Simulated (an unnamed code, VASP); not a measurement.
# Two plane-wave programs on Cl

```
Cl
1.0
     3.57488    2.06396    7.93712
    -3.57488    2.06396    7.93712
     0.00000   -4.12791    7.93712
Cl
12
Direct
  0.04788 0.53047 0.04788
  0.04788 0.04788 0.53047
  0.53047 0.04788 0.04788
  0.95212 0.46953 0.95212
  0.46953 0.95212 0.95212
  0.95212 0.95212 0.46953
  0.20717 0.57646 0.20717
  0.20717 0.20717 0.57646
  0.57646 0.20717 0.20717
  0.79283 0.42354 0.79283
  0.42354 0.79283 0.79283
  0.79283 0.79283 0.42354
```

Alike in both runs: functional PBEsol; k mesh 6 × 6 × 6; occupations gaussian, width 0.1 eV; no spin polarisation.

The unnamed code relaxed the structure, and its values are those at the end. VASP's run is a single point on that final structure, the one shown.

|  | VASP | unnamed code |
| --- | --- | --- |
| version | VASP 6.6.1 | unnamed code |
| potentials or method | VASP PAW PBE potentials, release 64 (Cl) | scalar-relativistic, plane waves, PAW |
| plane-wave cutoff (eV) | 500 | 420 |
| valence electrons in the cell | 84 | 84 |

VASP gave:

| Property | Result |
| --- | --- |
| gap on the k mesh at the Fermi level (eV) | none |
| pressure (GPa) | -0.2 |
| rms of the force components (eV/Å) | 0.061 |

Problem. Estimate the unnamed code's values.

Solution. gap on the k mesh at the Fermi level (eV): none; pressure (GPa): 0.0; rms of the force components (eV/Å): 0.003.

VASP's potentials were made for PBE, not for PBEsol. A gap of «none» marks a metal or a gap that the smearing closes.
